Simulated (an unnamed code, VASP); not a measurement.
Two plane-wave programs on AsN

```
N As
1.0
     0.00000    2.37511    2.37511
     2.37511    0.00000    2.37511
     2.37511    2.37511    0.00000
N As
1 1
Direct
  0.50000 0.50000 0.50000
  0.00000 0.00000 0.00000
```

Alike in both runs: task single point; functional LDA; k mesh 7 × 7 × 7; occupations tetrahedron; collinear spin.

```csv
,VASP,unnamed code
version,VASP 6.6.1,unnamed code
potentials or method,"VASP PAW LDA potentials, release 64 (N, As)",PAW plane waves
plane-wave cutoff (eV),600,500
valence electrons in the cell,10,20
```

```csv
,VASP,unnamed code,unnamed code less VASP
gap on the k mesh at the Fermi level (eV),0.44,0.45,+0.010
pressure (GPa),-21.0,-21.1,-0.08
net moment per atom (μB),0.00,0.00,0.000
```

LDA's correlation is that of Perdew and Zunger in VASP and of Perdew and Wang (1992) in the unnamed code. VASP's potentials hold 10 valence electrons a cell and the unnamed code's 20, so a difference there can come from the potentials and not from the codes. The unnamed code's warnings: band table not solved further, seeded moment not kept, stability check not made, tetrahedron derivatives may miss energy slope.

Cost of the runs:

- unnamed code: 1.5 s of wall time on 1 thread of an Intel Xeon 6975P-C (Granite Rapids), started by `dft run input.yaml --threads 1 --pin off --max-ram 2560MiB --backend cpu --events-out ev --progress --plain --runs-dir out`.

Each time is that of a single run on a host shared with other jobs, which can slow it. A time includes anything else that the run computed. The unnamed code was a development build.
